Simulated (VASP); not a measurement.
Write the native input for VASP 6.6.1 that does the following.

* Task: single point
* Functional: PBE
* Potentials or basis: VASP PAW PBE potentials, release 64 (Tm_3, I), 4f in core
* Cutoff: 500 eV
* k mesh: 4 × 4 × 8
* Occupations: gaussian, width 0.1 eV
* Spin: no spin polarisation
* Dipole correction: no
* Further INCAR settings: ALGO = Normal; EDIFF = 1e-06; NBANDS = 26

The structure of TmI4 lies in POSCAR:

```
TmI4
1.0
    5.3434335203     -5.6712057549      0.0000000000
    5.3434335203      5.6712057549      0.0000000000
    0.0000000000      0.0000000000      4.0198494793
Tm I
1 4
Direct
    0.0000000000      0.0000000000      0.0000000000
    0.8059812546      0.1940187454      0.5000000000
    0.1940187454      0.8059812546      0.5000000000
    0.2803069305      0.2803069305      0.0000000000
    0.7196930695      0.7196930695      0.0000000000
```

These files were run (other wordings do the same):

INCAR

```
SYSTEM = TmI4
  ALGO = Normal
  EDIFF = 1E-6
  ENCUT = 500
  GGA = PE
  GGA_COMPAT = .False.
  ISIF = 2
  ISMEAR = 0
  LASPH = .True.
  LCHARG = .True.
  LELF = .True.
  LMAXMIX = 6
  LREAL = .False.
  LVHAR = .True.
  LWAVE = .False.
  NBANDS = 26
  NELM = 200
  PREC = Accurate
  SIGMA = 0.1
```

KPOINTS

```
k-points
0
Gamma
  4 4 8
  0 0 0
```

Potentials or basis: VASP PAW PBE potentials, release 64 (Tm_3, I), 4f in core.

Launch:

```sh
$ cat potpaw_PBE.64/Tm_3/POTCAR potpaw_PBE.64/I/POTCAR > POTCAR
$ mpirun -np 1 vasp_std > vasp.out
```

Results of the run:

```
Pressure               : 0.1 GPa
Largest force          : 0.033 eV/Å
Band gap on the k mesh : zero (an odd number of electrons rules out a gap without spin polarisation)
```

Caveat: spin-orbit coupling is left out, which moves the levels of the heavy elements; this functional lacks dispersion, which binds layers or chains, so the pressure and a relaxed spacing across them are unreliable; the 4f electrons are frozen in the core, so they carry no moment and show no levels; an odd number of electrons without spin polarisation forces a metal; a magnetic or distorted state may lie lower; the run has no spin polarisation.

Wall time 2.1 min on 1 thread of AMD EPYC 9R45 96-Core Processor (Zen 5), with other jobs on the host, peak memory 0.39 GiB.
